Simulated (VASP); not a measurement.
# C18Br in VASP: single point with r2SCAN

Aim: the single point of C18Br with r2SCAN.

Program: VASP 6.6.1. These are calculated values, not measurements. Logs are shortened: lines on timing, memory, paths and dates and some standing lists are left out, and cuts for length are marked.

**1. The cell of the first run**

The cell holds a slab with vacuum, 19 atoms: a = 7.398 Å, b = 7.398 Å, c = 11.000 Å, α = 90.00°, β = 90.00°, γ = 120.00°.

**2. Single point, r2SCAN, collinear spin, zero start**

The input, POSCAR:

```
C18Br
1.0
    7.3980000000      0.0000000000      0.0000000000
   -3.6990000000      6.4068560000      0.0000000000
    0.0000000000      0.0000000000     11.0000000000
C Br
18 1
Direct
    0.0046099328      0.0024361403      0.0854281818
    0.2267065611      0.1134853039      0.0858371818
    0.0045724905      0.3355875331      0.0867111818
    0.2265912344      0.4467785760      0.0855637273
    0.0045729600      0.6692483802      0.0867140000
    0.2265946472      0.7800757501      0.0855631818
    0.3377206798      0.0024216246      0.0854335455
    0.5600813904      0.1135791096      0.0855758182
    0.3377210240      0.3355609990      0.0854337273
    0.5600826611      0.4467635920      0.0855752727
    0.3378611132      0.6690612369      0.0856827273
    0.5600030580      0.7801320960      0.0856845455
    0.6710564944      0.0022427537      0.0857151818
    0.8933799043      0.1135446153      0.0855661818
    0.6709273136      0.3355945568      0.0866690000
    0.8933975167      0.4468318002      0.0898411818
    0.6710583750      0.6690740357      0.0857129091
    0.8933790461      0.7800979139      0.0855650909
    0.8956047257      0.4480575184      0.3553637273
```

The input, INCAR.step1:

```
PREC     = Accurate       # precision mode
ENCUT    = 520            # plane-wave cutoff, eV
ISMEAR   = 0              # smearing method
SIGMA    = 0.02           # smearing width, eV
LREAL    = Auto         
LASPH    = True           # aspherical terms in the spheres
NELM     = 150            # most SCF steps
ISPIN    = 2              # spin polarisation
MAGMOM   = 0 0 0 0 0 0 0 0 0 0 0 0 0 0 0 0 0 0 0 # initial moments
NBANDS   = 58             # bands
GGA      = PE             # functional
ALGO     = Normal         # electronic algorithm
EDIFF    = 1E-4           # SCF threshold, eV
LWAVE    = True           # write WAVECAR
LCHARG   = False          # write CHGCAR
```

The input, INCAR.step2:

```
PREC     = Accurate       # precision mode
ENCUT    = 520            # plane-wave cutoff, eV
EDIFF    = 1E-6           # SCF threshold, eV
ISMEAR   = 0              # smearing method
SIGMA    = 0.02           # smearing width, eV
LREAL    = Auto         
LASPH    = True           # aspherical terms in the spheres
NELM     = 150            # most SCF steps
ALGO     = Normal         # electronic algorithm
ISIF     = 2              # what is computed and relaxed
LWAVE    = False          # write WAVECAR
LCHARG   = False          # write CHGCAR
ISPIN    = 2              # spin polarisation
MAGMOM   = 0 0 0 0 0 0 0 0 0 0 0 0 0 0 0 0 0 0 0 # initial moments
LORBIT   = 11             # projections on sites
METAGGA  = R2SCAN         # meta-GGA
LMIXTAU  = True         
NBANDS   = 58             # bands
ISTART   = 1
```

The input, KPOINTS:

```
regular mesh
0
Gamma
  2 2 1
```

Potentials or basis: VASP PAW PBE potentials, release 64 (C, Br).

The run is started by

```sh
$ cat potpaw_PBE.64/C/POTCAR potpaw_PBE.64/Br/POTCAR > POTCAR
$ cp INCAR.step1 INCAR
$ mpirun -np 1 vasp_std > vasp.out
$ cp INCAR.step2 INCAR
$ mpirun -np 1 vasp_std > vasp.out
```

OUTCAR:

```text
PREC = Accurate
   ENCUT = 520
   EDIFF = 1E-6
   ISMEAR = 0
   LREAL = Auto
   LASPH = True
   NELM = 150
   ISIF = 2
   ISPIN = 2
   LORBIT = 11
   METAGGA = R2SCAN
   ISTART = 1

 ion  position               nearest neighbor table
   1  0.005  0.002  0.085-   2 1.42  18 1.42  14 1.42
   2  0.227  0.113  0.086-   9 1.42   7 1.42   1 1.42
   3  0.005  0.336  0.087-   4 1.42  14 1.42  16 1.43
   4  0.227  0.447  0.086-   3 1.42  11 1.42   9 1.42
   5  0.005  0.669  0.087-   6 1.42  18 1.42  16 1.43
   6  0.227  0.780  0.086-   5 1.42  11 1.42   7 1.42
[... 10 lines left out ...]
  17  0.671  0.669  0.086-  12 1.42  10 1.42  18 1.42
  18  0.893  0.780  0.086-   5 1.42  17 1.42   1 1.42
  19  0.896  0.448  0.355-

  LATTYP: Found a hexagonal cell.
 ALAT       =     7.3980000000
 C/A-ratio  =     1.4868883482

  Lattice vectors:

 A1 = (   7.3980000000,   0.0000000000,   0.0000000000)
 A2 = (  -3.6990000000,   6.4068560000,   0.0000000000)
 A3 = (   0.0000000000,   0.0000000000,  11.0000000000)

Analysis of symmetry for initial positions (statically):
=====================================================================
 Subroutine PRICEL returns:
 Original cell was already a primitive cell.

 Routine SETGRP: Setting up the symmetry group for a
 hexagonal supercell.

 Subroutine GETGRP returns: Found  1 space group operations
 (whereof  1 operations were pure point group operations)
 out of a pool of 24 trial point group operations.

The static configuration has the point symmetry C_1 .

Analysis of symmetry for dynamics (positions and initial velocities):
=====================================================================
 Subroutine PRICEL returns:
 Original cell was already a primitive cell.

 Routine SETGRP: Setting up the symmetry group for a
 hexagonal supercell.

 Subroutine GETGRP returns: Found  1 space group operations
 (whereof  1 operations were pure point group operations)
 out of a pool of 24 trial point group operations.

The dynamic configuration has the point symmetry C_1 .

Analysis of structural, dynamic, and magnetic symmetry:
=====================================================================
 Subroutine PRICEL returns:
 Original cell was already a primitive cell.

 Routine SETGRP: Setting up the symmetry group for a
 hexagonal supercell.

 Subroutine GETGRP returns: Found  1 space group operations
 (whereof  1 operations were pure point group operations)
 out of a pool of 24 trial point group operations.

The overall configuration has the point symmetry C_1 .

 Subroutine INISYM returns: Found  1 space group operations
 (whereof  1 operations are pure point group operations),
 and found     1 'primitive' translations

----------------------------------------------------------------------------------------

                                     Primitive cell

  volume of cell :     521.3771

  direct lattice vectors                    reciprocal lattice vectors
     7.398000000  0.000000000  0.000000000     0.135171668  0.078041398  0.000000000
    -3.699000000  6.406856000  0.000000000     0.000000000  0.156082796  0.000000000
     0.000000000  0.000000000 11.000000000     0.000000000  0.000000000  0.090909091

  length of vectors
     7.398000000  7.398000054 11.000000000     0.156082797  0.156082796  0.090909091

  position of ions in fractional coordinates (direct lattice)
     0.004609933  0.002436140  0.085428182
     0.226706561  0.113485304  0.085837182
     0.004572491  0.335587533  0.086711182
     0.226591234  0.446778576  0.085563727
     0.004572960  0.669248380  0.086714000
     0.226594647  0.780075750  0.085563182
[... 11 lines left out ...]
     0.893379046  0.780097914  0.085565091
     0.895604726  0.448057518  0.355363727

  ion indices of the primitive-cell ions
   primitive index   ion index
                 1           1
                 2           2
                 3           3
                 4           4
                 5           5
                 6           6
[... 11 lines left out ...]
                18          18
                19          19
[... 26 lines left out ...]

 Following reciprocal coordinates:
            Coordinates               Weight
  0.000000  0.000000  0.000000      1.000000
  0.500000 -0.000000  0.000000      1.000000
  0.000000  0.500000  0.000000      1.000000
  0.500000  0.500000  0.000000      1.000000
   k-points           NKPTS =      4   k-points in BZ     NKDIM =      4   number of bands    NBANDS=     58
   number of dos      NEDOS =    301   number of ions     NIONS =     19
   total plane-waves  NPLWV = 263424
   dimension x,y,z NGX =    56 NGY =   56 NGZ =   84
   dimension x,y,z NGXF=   112 NGYF=  112 NGZF=  168
   ions per type =              18   1
   NGX,Y,Z   is equivalent  to a cutoff of  12.58, 12.58, 12.70 a.u.
   NGXF,Y,Z  is equivalent  to a cutoff of  25.17, 25.17, 25.39 a.u.
 SYSTEM =  unknown system
   PREC   = accura    normal or accurate (medium, high low for compatibility)
   ISTART =      1    job   : 0-new  1-cont  2-samecut
   ICHARG =      0    charge: 1-file 2-atom 10-const
   ISPIN  =      2    spin polarized calculation?
   LNONCOLLINEAR =      F non collinear calculations
   LSORBIT =      F    spin-orbit coupling
   LASPH  =      T    aspherical Exc in radial PAW
   ENCUT  =  520.0 eV  38.22 Ry    6.18 a.u.  13.76 13.76 20.45*2*pi/ulx,y,z
   NELM   =    150;   NELMIN=  2; NELMDL=  0     # of ELM steps
   EDIFF  = 0.1E-05   stopping-criterion for ELM
   LREAL  =      T    real-space projection
   EDIFFG = 0.1E-04   stopping-criterion for IOM
   NSW    =      0    number of steps for IOM
   IBRION =     -1    ionic relax: 0-MD 1-quasi-New 2-CG
   NFREE  =      0    steps in history (QN), initial steepest desc. (CG)
   ISIF   =      2    stress and relaxation
   ISYM   =      2    0-nonsym 1-usesym 2-fastsym
   POTIM  = 0.5000    time-step for ionic-motion
   TEBEG  =    0.0;   TEEND  =   0.0 temperature during run
   PSTRESS=    0.0 pullay stress
   NELECT =      79.0000    total number of electrons
   NUPDOWN=      -1.0000    fix difference up-down
   EMIN   =  10.00;   EMAX   =-10.00  energy-range for DOS
   EFERMI =   0.00;   METHOD = LEGACY
   ISMEAR =     0;   SIGMA  =   0.02  broadening in eV -4-tet -1-fermi 0-gaus
   EFERMI_NEDOS =   21; number of points for ismear=-14 and -15
   IALGO  =     38    algorithm
   IMIX   =      4    mixing-type and parameters
     AMIX     =   0.40;   BMIX     =  1.00
     AMIX_MAG =   1.60;   BMIX_MAG =  1.00
  volume/ion in A,a.u.               =      27.44       185.18
  Fermi-wavevector in a.u.,A,eV,Ry     =   0.872770  1.649296 10.363934  0.761728
  Thomas-Fermi vector in A             =   1.992066
   LORBIT       =     11    0 simple, 1 ext, 2 COOP (PROOUT), +10 PAW based schemes
   METAGGA = R2SCAN    functional components
   LHFCALC =     F    Hartree Fock is set to
   AEXX    =    0.0000 exact exchange contribution
   IVDW    =     0    specifies the selected vdW correction
   LEPSILON=     F    determine dielectric tensor
   LRPA    =     F    only Hartree local field effects (RPA)
 spin polarized calculation
 Gauss-broadening in eV      SIGMA  =   0.02
  energy-cutoff  :      520.00
  volume of cell :      521.38
 maximum number of plane-waves:     14099
 NGX is ok and might be reduce to    56

 number of electron      79.0000003 magnetization      -0.0000007

 number of electron      79.0000003 magnetization       0.0000006

 Free energy of the ion-electron system (eV)
  ---------------------------------------------------
  ext. energy  EPLUGINS =         0.00000000
  ---------------------------------------------------
  free energy    TOTEN  =      -190.84856754 eV

  energy without entropy =     -190.84856726  energy(sigma->0) =     -190.84856740

 E-fermi :  -2.3873     XC(G=0):  -4.6610

 val. band max:       -2.4531681284   @ k =   0.5000  -0.0000   0.0000
 cond. band min:      -2.3242208663   @ k =   0.0000   0.0000   0.0000
 fundamental gap:      0.1289472621
 Fermi energy:        -2.3873181927

 spin component 1

 k-point     1 :       0.0000    0.0000    0.0000
  band No.  band energies     occupation
      1     -23.1516      1.00000
      2     -20.4457      1.00000
      3     -20.4455      1.00000
      4     -20.4274      1.00000
      5     -20.4266      1.00000
      6     -20.4257      1.00000
[... 205 lines left out ...]
     50       4.5721      0.00000
     51       4.7994      0.00000
 Fermi energy:        -2.3873181927

 spin component 2

 k-point     1 :       0.0000    0.0000    0.0000
  band No.  band energies     occupation
      1     -23.1516      1.00000
      2     -20.4457      1.00000
      3     -20.4455      1.00000
      4     -20.4274      1.00000
      5     -20.4266      1.00000
      6     -20.4257      1.00000
[... 205 lines left out ...]
     50       4.5723      0.00000
     51       4.7997      0.00000
 [bands above 51 left out]

------------------------ aborting loop because EDIFF is reached ----------------------------------------

  FORCE on cell =-STRESS in cart. coord.  units (eV):
  Direction    XX          YY          ZZ          XY          YZ          ZX
  --------------------------------------------------------------------------------------
  -------------------------------------------------------------------------------------
  Total       -5.7070182     -5.7037818     -0.4077034      0.0127442     -0.0108916     -0.0101136
  in kB      -17.5375072    -17.5275620     -1.2528610      0.0391627     -0.0334696     -0.0310787
  external PRESSURE =     -12.1059767 kB  Pullay stress =       0.0000000 kB

 VOLUME and BASIS-vectors are now :
 -----------------------------------------------------------------------------
  energy-cutoff  :      520.00
  volume of cell :      521.38
      direct lattice vectors                 reciprocal lattice vectors
     7.398000000  0.000000000  0.000000000     0.135171668  0.078041398  0.000000000
    -3.699000000  6.406856000  0.000000000     0.000000000  0.156082796  0.000000000
     0.000000000  0.000000000 11.000000000     0.000000000  0.000000000  0.090909091

 POSITION                                       TOTAL-FORCE (eV/Angst)
 -----------------------------------------------------------------------------------
      0.02509      0.01561      0.93971        -0.002431     -0.000573     -0.001406
      1.25739      0.72708      0.94421        -0.003420      0.000825     -0.002403
     -1.20751      2.15006      0.95382        -0.006099     -0.000576     -0.005677
      0.02369      2.86245      0.94120        -0.001405      0.003305     -0.000743
     -2.44172      4.28778      0.95385        -0.001882     -0.003737     -0.006104
     -1.20915      4.99783      0.94119         0.002692     -0.003855     -0.000804
[... 11 lines left out ...]
      3.72364      4.99798      0.94122        -0.000559     -0.010817      0.001769
      4.96832      2.87064      3.90900        -0.005334     -0.005152     -0.002397
 -----------------------------------------------------------------------------------
    total drift:                               -0.022257     -0.018320      0.023000

  FREE ENERGIE OF THE ION-ELECTRON SYSTEM (eV)
  ---------------------------------------------------
  free  energy   TOTEN  =      -190.8485675383 eV

  energy  without entropy=     -190.8485672645  energy(sigma->0) =     -190.84856740

 total charge

# of ion       s       p       d       tot
------------------------------------------
    1        0.877   1.768   0.000   2.645
    2        0.875   1.778   0.000   2.653
    3        0.877   1.766   0.000   2.643
    4        0.877   1.767   0.000   2.644
    5        0.877   1.766   0.000   2.643
    6        0.877   1.767   0.000   2.644
[... 11 lines left out ...]
   18        0.877   1.767   0.000   2.644
   19        1.608   3.233   0.002   4.843
--------------------------------------------------
tot         17.390  35.051   0.002  52.443

 magnetization (x)

# of ion       s       p       d       tot
------------------------------------------
    1       -0.000  -0.000   0.000  -0.000
    2        0.000   0.000   0.000   0.000
    3       -0.000  -0.000   0.000  -0.000
    4        0.000   0.000   0.000   0.000
    5       -0.000  -0.000   0.000  -0.000
    6        0.000   0.000   0.000   0.000
[... 11 lines left out ...]
   18        0.000   0.000   0.000   0.000
   19        0.000   0.000  -0.000   0.000
--------------------------------------------------
tot         -0.000   0.000  -0.000   0.000
```

Run time: 18 min. Hardware: 1 thread of AMD EPYC 9R45 (Zen 5), shared host; peak memory 0.89 GiB.

What came out:

| Property | Result |
| --- | --- |
| Free energy | -190.8486 eV |
| Largest force | 0.024 eV/Å |
| Net moment | 0.00 μB per cell |
| Valence electrons inside the program's atomic spheres | C 2.65, 2.64, 2.63 (each value once); Br 4.84 |

Forces in eV/Å, atoms in the order of the input:
```
C   -0.002 -0.001 -0.001
C   -0.003  0.001 -0.002
C   -0.006 -0.001 -0.006
C   -0.001  0.003 -0.001
C   -0.002 -0.004 -0.006
C    0.003 -0.004 -0.001
C    0.000  0.009 -0.002
C    0.010 -0.008  0.000
C    0.006 -0.003 -0.001
C   -0.001  0.013 -0.001
C    0.013  0.007  0.006
C    0.003  0.002  0.000
C    0.006 -0.008  0.004
C   -0.009  0.004  0.001
C    0.014  0.008  0.000
C   -0.019 -0.013  0.005
C   -0.005  0.009  0.004
C   -0.001 -0.011  0.002
Br  -0.005 -0.005 -0.002
```

Levels at points of the mesh, in eV from the Fermi level:
Spin up:
```csv
k point,band 36,band 37,band 38,band 39,band 40,band 41,band 42,band 43,band 44,band 45
"(0.00, 0.00, 0.00)",-0.40,-0.27,-0.27,0.06,0.15,0.15,0.40,4.55,5.31,5.31
"(0.50, 0.00, 0.00)",-2.73,-2.45,-0.23,-0.21,-0.07,1.94,2.75,2.78,2.79,2.81
"(0.00, 0.50, 0.00)",-2.73,-2.45,-0.23,-0.21,-0.07,1.94,2.75,2.78,2.79,2.81
"(0.50, 0.50, 0.00)",-2.73,-2.45,-0.23,-0.21,-0.07,1.94,2.75,2.78,2.79,2.81
```
Spin down:
```tsv
k point	band 36	band 37	band 38	band 39	band 40	band 41	band 42	band 43	band 44	band 45
(0.00, 0.00, 0.00)	-0.40	-0.27	-0.27	0.06	0.15	0.15	0.40	4.55	5.31	5.31
(0.50, 0.00, 0.00)	-2.73	-2.45	-0.23	-0.21	-0.07	1.94	2.75	2.78	2.79	2.81
(0.00, 0.50, 0.00)	-2.73	-2.45	-0.23	-0.21	-0.07	1.94	2.75	2.78	2.79	2.81
(0.50, 0.50, 0.00)	-2.73	-2.45	-0.23	-0.21	-0.07	1.94	2.75	2.78	2.79	2.81
```

Caveat: the k points lie up to 0.49 Å⁻¹ apart; there is no dipole correction, which matters where the two faces differ; no moment was typed at the start, so none could form; the PAW data sets were made with another functional, which shifts forces and pressure a little.
